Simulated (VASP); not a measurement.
# Ni2N (P4_2/mnm) in VASP: notebook

Runs on Ni2N. Level: PBE. Tasks: single point, relaxation of cell and atoms.

Program: VASP 6.6.1. These are calculated values, not measurements. Logs are shortened: lines on timing, memory, paths and dates and some standing lists are left out, and cuts for length are marked.

## (1) The cell of the first run

Symmetry: P4_2/mnm, No. 136, tetragonal system. Conventional cell: a = 4.548 Å, b = 4.548 Å, c = 2.856 Å, α = 90.00°, β = 90.00°, γ = 90.00°. Within 2.5 Å of Ni (site symmetry m2m) lie 3 N at 1.91 to 1.94 Å. N (site symmetry mmm) has 6 Ni at 1.91 to 1.94 Å within 2.5 Å.

## (2) Single point, PBE

Contents of INCAR:

```
PREC     = Accurate       # precision mode
ENCUT    = 520            # plane-wave cutoff, eV
EDIFF    = 1E-6           # SCF threshold, eV
ISMEAR   = 0              # smearing method
SIGMA    = 0.1            # smearing width, eV
LREAL    = F              # projectors in reciprocal space
LASPH    = T              # aspherical terms in the spheres
NELM     = 100            # most SCF steps
ALGO     = Normal         # electronic algorithm
ISIF     = 2              # what is computed and relaxed
LWAVE    = F              # write WAVECAR
LCHARG   = F              # write CHGCAR
GGA      = PE             # functional
NBANDS   = 34             # bands
```

Contents of KPOINTS:

```
Automatic mesh
0
Gamma
  4 4 6
```

Contents of POSCAR:

```
Ni2N
1.0
    4.5475664932      0.0000000000      0.0000000000
    0.0000000000      4.5475664932      0.0000000000
    0.0000000000      0.0000000000      2.8556858723
Ni N
4 2
Direct
    0.2965773244      0.2965773244      0.0000000000
    0.2034226756      0.7965773244      0.5000000000
    0.7034226756      0.7034226756      0.0000000000
    0.7965773244      0.2034226756      0.5000000000
    0.0000000000      0.0000000000      0.0000000000
    0.5000000000      0.5000000000      0.5000000000
```

Potentials or basis: VASP PAW PBE potentials, release 64 (Ni, N).

Launch:

```console
$ cat potpaw_PBE.64/Ni/POTCAR potpaw_PBE.64/N/POTCAR > POTCAR
$ mpirun -np 1 vasp_std > vasp.out
```

OUTCAR:

```text
PREC = Accurate
   ENCUT = 520
   EDIFF = 1E-6
   ISMEAR = 0
   LREAL = F
   LASPH = T
   NELM = 100
   ISIF = 2
   GGA = PE

 ion  position               nearest neighbor table
   1  0.297  0.297  0.000-   5 1.91   6 1.94   6 1.94   3 2.62   4 2.72   2 2.72   4 2.72   2 2.72
                             2 2.72   2 2.72   4 2.72   4 2.72
   2  0.203  0.797  0.500-   6 1.91   5 1.94   5 1.94   4 2.62   1 2.72   1 2.72   3 2.72   3 2.72
                             1 2.72   1 2.72   3 2.72   3 2.72
   3  0.703  0.703  0.000-   5 1.91   6 1.94   6 1.94   1 2.62   4 2.72   2 2.72   4 2.72   2 2.72
                             4 2.72   4 2.72   2 2.72   2 2.72
   4  0.797  0.203  0.500-   6 1.91   5 1.94   5 1.94   2 2.62   3 2.72   1 2.72   3 2.72   1 2.72
                             3 2.72   3 2.72   1 2.72   1 2.72
   5  0.000  0.000  0.000-   1 1.91   3 1.91   2 1.94   4 1.94   2 1.94   4 1.94
   6  0.500  0.500  0.500-   2 1.91   4 1.91   3 1.94   1 1.94   1 1.94   3 1.94

  LATTYP: Found a simple tetragonal cell.
 ALAT       =     4.5475664932
 C/A-ratio  =     0.6279591242

  Lattice vectors:

 A1 = (   4.5475664932,   0.0000000000,   0.0000000000)
 A2 = (   0.0000000000,   4.5475664932,   0.0000000000)
 A3 = (   0.0000000000,   0.0000000000,   2.8556858723)

Analysis of symmetry for initial positions (statically):
=====================================================================
 Subroutine PRICEL returns:
 Original cell was already a primitive cell.

 Routine SETGRP: Setting up the symmetry group for a
 simple tetragonal supercell.

 Subroutine GETGRP returns: Found 16 space group operations
 (whereof  8 operations were pure point group operations)
 out of a pool of 16 trial point group operations.

The static configuration has the point symmetry D_2h.
 The point group associated with its full space group is D_4h.

Analysis of symmetry for dynamics (positions and initial velocities):
=====================================================================
 Subroutine PRICEL returns:
 Original cell was already a primitive cell.

 Routine SETGRP: Setting up the symmetry group for a
 simple tetragonal supercell.

 Subroutine GETGRP returns: Found 16 space group operations
 (whereof  8 operations were pure point group operations)
 out of a pool of 16 trial point group operations.

The dynamic configuration has the point symmetry D_2h.
 The point group associated with its full space group is D_4h.

 Subroutine INISYM returns: Found 16 space group operations
 (whereof  8 operations are pure point group operations),
 and found     1 'primitive' translations

[... 106 lines left out ...]
   NFREE  =      0    steps in history (QN), initial steepest desc. (CG)
   ISIF   =      2    stress and relaxation
   ISYM   =      2    0-nonsym 1-usesym 2-fastsym
   POTIM  = 0.5000    time-step for ionic-motion
   TEBEG  =    0.0;   TEEND  =   0.0 temperature during run
   PSTRESS=    0.0 pullay stress
   NELECT =      50.0000    total number of electrons
   NUPDOWN=      -1.0000    fix difference up-down
   EMIN   =  10.00;   EMAX   =-10.00  energy-range for DOS
   EFERMI =   0.00;   METHOD = LEGACY
   ISMEAR =     0;   SIGMA  =   0.10  broadening in eV -4-tet -1-fermi 0-gaus
   EFERMI_NEDOS =   21; number of points for ismear=-14 and -15
   IALGO  =     38    algorithm
   IMIX   =      4    mixing-type and parameters
     AMIX     =   0.40;   BMIX     =  1.00
     AMIX_MAG =   1.60;   BMIX_MAG =  1.00
  volume/ion in A,a.u.               =       9.84        66.42
  Fermi-wavevector in a.u.,A,eV,Ry     =   1.548729  2.926673 32.634393  2.398560
  Thomas-Fermi vector in A             =   2.653637
   LORBIT       =      0    0 simple, 1 ext, 2 COOP (PROOUT), +10 PAW based schemes
   GGA     = PE    functional components
   LHFCALC =     F    Hartree Fock is set to
   AEXX    =    0.0000 exact exchange contribution
   IVDW    =     0    specifies the selected vdW correction
   LEPSILON=     F    determine dielectric tensor
   LRPA    =     F    only Hartree local field effects (RPA)
 non-spin polarized calculation
 Gauss-broadening in eV      SIGMA  =   0.10
  energy-cutoff  :      520.00
  volume of cell :       59.06
 maximum number of plane-waves:      1618
 NGX is ok and might be reduce to    36
   NGX = 17   NGY = 17   NGZ = 11

 number of electron      50.0000013 magnetization

 Free energy of the ion-electron system (eV)
  ---------------------------------------------------
  ext. energy  EPLUGINS =         0.00000000
  ---------------------------------------------------
  free energy    TOTEN  =       -37.16516255 eV

  energy without entropy =      -37.12438075  energy(sigma->0) =      -37.14477165

 E-fermi :   9.0764     XC(G=0): -12.7788

 val. band max:        9.0757577861   @ k =   0.2500   0.2500   0.1667
 cond. band min:       9.0767264775   @ k =   0.0000   0.0000   0.5000
 fundamental gap:      0.0009686914
 Fermi energy:         9.0764310852

 k-point     1 :       0.0000    0.0000    0.0000
  band No.  band energies     occupation
      1      -8.5702      2.00000
      2      -7.1922      2.00000
      3       1.1887      2.00000
      4       1.1887      2.00000
      5       2.4778      2.00000
      6       3.0200      2.00000
[... 877 lines left out ...]
     33      16.3893      0.00000
     34      16.3893      0.00000

------------------------ aborting loop because EDIFF is reached ----------------------------------------

  FORCE on cell =-STRESS in cart. coord.  units (eV):
  Direction    XX          YY          ZZ          XY          YZ          ZX
  --------------------------------------------------------------------------------------
  -------------------------------------------------------------------------------------
  Total        0.1740322      0.1740322      0.1329268      0.0000000      0.0000000      0.0000000
  in kB        4.7214103      4.7214103      3.6062398      0.0000000      0.0000000      0.0000000
  external PRESSURE =       4.3496868 kB  Pullay stress =       0.0000000 kB

 VOLUME and BASIS-vectors are now :
 -----------------------------------------------------------------------------
  energy-cutoff  :      520.00
  volume of cell :       59.06
      direct lattice vectors                 reciprocal lattice vectors
     4.547566493  0.000000000  0.000000000     0.219897829  0.000000000  0.000000000
     0.000000000  4.547566493  0.000000000     0.000000000  0.219897829  0.000000000
     0.000000000  0.000000000  2.855685872     0.000000000  0.000000000  0.350178572

 POSITION                                       TOTAL-FORCE (eV/Angst)
 -----------------------------------------------------------------------------------
      1.34871      1.34871      0.00000        -0.009595     -0.009595      0.000000
      0.92508      3.62249      1.42784         0.009595     -0.009595      0.000000
      3.19886      3.19886      0.00000         0.009595      0.009595      0.000000
      3.62249      0.92508      1.42784        -0.009595      0.009595      0.000000
      0.00000      0.00000      0.00000         0.000000      0.000000      0.000000
      2.27378      2.27378      1.42784         0.000000      0.000000      0.000000
 -----------------------------------------------------------------------------------
    total drift:                               -0.000000      0.000000     -0.000000

  FREE ENERGIE OF THE ION-ELECTRON SYSTEM (eV)
  ---------------------------------------------------
  free  energy   TOTEN  =       -37.1651625504 eV

  energy  without entropy=      -37.1243807489  energy(sigma->0) =      -37.14477165
```

OSZICAR:

```text
N       E                     dE             d eps       ncg     rms          rms(c)
DAV:   1     0.382351199580E+03    0.38235E+03   -0.22716E+04  1632   0.202E+03
DAV:   2     0.351782785317E+01   -0.37883E+03   -0.35560E+03  1634   0.393E+02
DAV:   3    -0.426837816958E+02   -0.46202E+02   -0.43419E+02  1814   0.153E+02
DAV:   4    -0.448370652544E+02   -0.21533E+01   -0.21233E+01  1832   0.338E+01
DAV:   5    -0.448802449912E+02   -0.43180E-01   -0.43150E-01  1868   0.442E+00    0.290E+01
DAV:   6    -0.431687816225E+02    0.17115E+01   -0.57595E+01  2234   0.117E+02    0.261E+01
DAV:   7    -0.371105442955E+02    0.60582E+01   -0.18616E+01  1914   0.780E+01    0.902E+00
DAV:   8    -0.372018527542E+02   -0.91308E-01   -0.27329E+00  1830   0.105E+01    0.289E+00
DAV:   9    -0.371632789132E+02    0.38574E-01   -0.10187E-01  2254   0.266E+00    0.490E-01
DAV:  10    -0.371651555058E+02   -0.18766E-02   -0.30458E-02  1706   0.127E+00    0.316E-01
DAV:  11    -0.371653208707E+02   -0.16536E-03   -0.84837E-04  2218   0.336E-01    0.217E-01
DAV:  12    -0.371651760975E+02    0.14477E-03   -0.27573E-04  1910   0.301E-01    0.309E-02
DAV:  13    -0.371651637158E+02    0.12382E-04   -0.36715E-05  2336   0.841E-02    0.152E-02
DAV:  14    -0.371651625324E+02    0.11834E-05   -0.88975E-06  1898   0.327E-02    0.604E-03
DAV:  15    -0.371651625504E+02   -0.18029E-07   -0.36372E-06  1500   0.112E-02
   1 F= -.37165163E+02 E0= -.37144772E+02  d E =-.407818E-01
```

stdout:

```text
POSCAR found type information on POSCAR NiN
 POSCAR found :  2 types and       6 ions
 scaLAPACK will be used
 LDA part: xc-table for (Slater+PW92), standard interpolation
 POSCAR, INCAR and KPOINTS ok, starting setup
 FFT: planning ... GRIDC
 FFT: planning ... GRID_SOFT
 FFT: planning ... GRID
 WAVECAR not read
 entering main loop
```

Run time: 35 s. Hardware: 1 thread of AMD EPYC 9R45 (Zen 5), shared host; peak memory 0.16 GiB.

Results:

| Item | Value |
| --- | --- |
| Free energy | -37.1652 eV |
| Pressure | 0.4 GPa |
| Largest force | 0.014 eV/Å |
| Band gap on the k mesh | zero (band 25 reaches 9.82 eV, above the bottom of band 26 at 8.87 eV) |

Forces in eV/Å, atoms in the order of the input:
```
Ni  -0.010 -0.010  0.000
Ni   0.010 -0.010  0.000
Ni   0.010  0.010  0.000
Ni  -0.010  0.010  0.000
N    0.000  0.000  0.000
N    0.000  0.000  0.000
```

Caveat: the k points lie up to 0.37 Å⁻¹ apart; the run has no spin polarisation. With open d or f shells a metallic result of PBE can be an artefact of self-interaction; +U or a hybrid may open a gap.

## (3) Relaxation of cell and atoms, PBE

This run uses another cell than the first one, of 9.39 Å³/atom, 0.954 times its volume.

Contents of INCAR:

```
SYSTEM = Ni2N
PREC = Accurate
ENCUT = 600
EDIFF = 1E-7
ISMEAR = 0
SIGMA = 0.1
LREAL = .FALSE.
LASPH = .TRUE.
NELM = 60
ALGO = Normal
ISIF = 3
LWAVE = .FALSE.
LCHARG = .FALSE.
GGA = PE
IBRION = 2
NSW = 90
EDIFFG = -0.04
```

Contents of KPOINTS:

```
regular mesh
0
G
  4 4 6
  0 0 0
```

Contents of POSCAR:

```
Ni2N
1.0
    4.4393262988      0.0000000000      0.0000000000
    0.0000000000      4.4393262988      0.0000000000
    0.0000000000      0.0000000000      2.8593745142
Ni N
4 2
Direct
    0.3060000000      0.3060000000      0.0000000000
    0.1940000000      0.8060000000      0.5000000000
    0.6940000000      0.6940000000      0.0000000000
    0.8060000000      0.1940000000      0.5000000000
    0.0000000000      0.0000000000      0.0000000000
    0.5000000000      0.5000000000      0.5000000000
```

Potentials or basis: VASP PAW PBE potentials, release 64 (Ni, N).

Launch:

```console
$ cat potpaw_PBE.64/Ni/POTCAR potpaw_PBE.64/N/POTCAR > POTCAR
$ mpirun -np 1 vasp_std > vasp.out
```

Run time: 6.2 min. Hardware: 1 thread of Intel Xeon Platinum 8488C (Sapphire Rapids), shared host; peak memory 0.2 GiB.

Results (log left out):

| Property | Result |
| --- | --- |
| Free energy | -37.1639 eV |
| Relaxed volume | 9.83 Å³/atom |
| Relaxed cell | a = 4.546 Å, b = 4.546 Å, c = 2.854 Å, α = 90.00°, β = 90.00°, γ = 90.00° |
| Space group after relaxing (to 0.05 Å) | P4_2/mnm (No. 136) |
| Energy gained by relaxing | 27.7 meV/atom |
| Ionic steps | 13 |
| Pressure after relaxing | 0.5 GPa |
| Largest force after relaxing | 0.015 eV/Å |
| Band gap on the k mesh | zero (band 25 reaches 9.83 eV, above the bottom of band 26 at 8.88 eV) |

Forces on the atoms (eV/Å):
```
Ni   0.011  0.011  0.000
Ni  -0.011  0.011  0.000
Ni  -0.011 -0.011  0.000
Ni   0.011 -0.011  0.000
N    0.000  0.000  0.000
N    0.000  0.000  0.000
```

Stress tensor (GPa, compression positive):
```
0.61 0.00 0.00
0.00 0.61 0.00
0.00 0.00 0.22
```

The path:
```csv
step,energy change (eV),largest force (eV/Å),pressure (GPa),volume (Å³)
1,0.0000,0.5612,13.63,56.35
2,-0.0032,0.0743,-11.57,63.12
3,-0.1451,0.1644,-0.60,59.57
4,-0.1452,0.1705,-0.35,59.51
5,-0.1497,0.1231,-0.07,59.36
6,-0.1530,0.0312,0.61,59.07
7,-0.1565,0.0045,-0.15,59.24
8,-0.1589,0.0530,-1.40,59.54
9,-0.1608,0.0581,-1.25,59.48
10,-0.1643,0.0762,-0.66,59.28
11,-0.1647,0.0848,-0.38,59.19
12,-0.1655,0.0664,-0.15,59.14
13,-0.1664,0.0152,0.48,58.99
```

Final structure:
```
Ni N
1.0
     4.54588    0.00000    0.00000
     0.00000    4.54588    0.00000
     0.00000    0.00000    2.85444
Ni N
4 2
Direct
  0.29597 0.29597 0.00000
  0.20403 0.79597 0.50000
  0.70403 0.70403 0.00000
  0.79597 0.20403 0.50000
  0.00000 0.00000 0.00000
  0.50000 0.50000 0.50000
```

Levels at points of the mesh, in eV from the Fermi level:
| k point | band 23 | band 24 | band 25 | band 26 | band 27 | band 28 |
| --- | --- | --- | --- | --- | --- | --- |
| (0.00, 0.00, 0.00) | -0.45 | -0.45 | -0.33 | -0.04 | -0.04 | 0.03 |
| (0.50, 0.00, 0.00) | -1.26 | -1.26 | -0.08 | -0.08 | 1.06 | 1.06 |
| (0.50, 0.50, 0.00) | -1.56 | -1.56 | 0.73 | 0.73 | 1.23 | 1.23 |
| (0.00, 0.00, 0.50) | -0.71 | -0.71 | 0.00 | 0.00 | 0.08 | 0.08 |
| (0.50, 0.00, 0.50) | -0.90 | -0.90 | -0.14 | -0.14 | 0.54 | 0.54 |
| (0.50, 0.50, 0.50) | -0.99 | -0.99 | -0.10 | -0.10 | 0.39 | 0.39 |

Caveat: the k points lie up to 0.37 Å⁻¹ apart in the final cell; the run has no spin polarisation. Spin polarisation is off, so any magnetic state and its effect on volume and gap are missing.
